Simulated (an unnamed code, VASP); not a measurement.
**Ni: VASP beside the unnamed code**

```
CELL_PARAMETERS angstrom
-1.39673 1.39673 1.39673
1.39673 -1.39673 1.39673
1.39673 1.39673 -1.39673
ATOMIC_POSITIONS crystal
Ni 0.00000 0.00000 0.00000
```

Alike in both runs: task single point; functional LDA; k mesh 18 × 18 × 18; occupations fermi-dirac, width 0.05 eV; collinear spin.

```csv
,VASP,unnamed code
version,VASP 6.6.1,unnamed code
potentials or method,"VASP PAW LDA potentials, release 64 (Ni), cutoff 520 eV","plane waves (420 eV) with PAW, scalar-relativistic"
valence electrons in the cell,10,18
```

|  | VASP | unnamed code | unnamed code less VASP |
| --- | --- | --- | --- |
| pressure (GPa) | -16.9 | -15.5 | +1.39 |
| net moment per atom (μB) | 0.00 | 0.54 | +0.538 |
| size of the moment on the site where the two differ most (μB) | 0.00 | 0.56 | +0.559 |

The net moments are unlike, so the other rows may belong to different states. LDA's correlation is that of Perdew and Zunger in VASP and of Perdew and Wang (1992) in the unnamed code. Site moments also hang on the region over which each program counts them. VASP's potentials hold 10 valence electrons a cell and the unnamed code's 18, so a difference there can come from the potentials and not from the codes.

Run times:

- unnamed code: 2.7 s of wall time on 2 threads of an AMD EPYC 9R45 (Zen 5).

Each time is that of a single run on a shared host, so it is rough. A time includes anything else that the run computed. The unnamed code was a development build. These times show the scale of the cost.
